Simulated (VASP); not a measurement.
## BiPt: single point with LDA

Crystal: BiPt.

```
CELL_PARAMETERS angstrom
4.31500 0.00000 0.00000
-2.15750 3.73690 0.00000
0.00000 0.00000 5.49000
ATOMIC_POSITIONS crystal
Bi 0.32728 0.67020 0.25846
Bi 0.68144 0.34759 0.74617
Pt 0.98974 0.00234 0.00271
Pt 0.99697 0.98733 0.50231
```

```yaml
Program: VASP 6.6.1
Task: single point
Functional: LDA
Potentials_or_basis: VASP PAW LDA potentials, release 64 (Bi_d, Pt)
Cutoff: 520 eV
k_mesh: 5 × 5 × 4
Occupations: fermi-dirac, width 0.08 eV
Spin: no spin polarisation
```

The pressure is 0.7 GPa. The largest force is 0.715 eV/Å. The band gap on the k mesh is zero (bands 25 and 26 overlap by 3.42 eV).

Forces in eV/Å, atoms in the order of the input:
```
Bi   0.212 -0.164 -0.372
Bi  -0.321 -0.520  0.370
Pt   0.198  0.154  0.003
Pt  -0.090  0.530 -0.002
```

Stress tensor (GPa, compression positive):
```
 0.37 -0.63 -0.22
-0.63  1.22 -0.25
-0.22 -0.25  0.52
```

Levels at points of the mesh, in eV from the Fermi level:
| k point | band 22 | band 23 | band 24 | band 25 | band 26 | band 27 | band 28 | band 29 |
| --- | --- | --- | --- | --- | --- | --- | --- | --- |
| (0.00, 0.00, 0.00) | -1.60 | 0.21 | 0.52 | 1.19 | 2.04 | 2.31 | 2.98 | 3.50 |
| (0.00, 0.00, 0.50) | -2.97 | -1.62 | -1.48 | 2.49 | 2.53 | 2.59 | 2.59 | 4.84 |

Run time: 110 s on 1 thread of Intel(R) Xeon(R) Platinum 8375C CPU @ 2.90GHz (Ice Lake) (shared host), peak memory 0.25 GiB.

Caveat: spin-orbit coupling is left out, which moves the levels of the heavy elements.
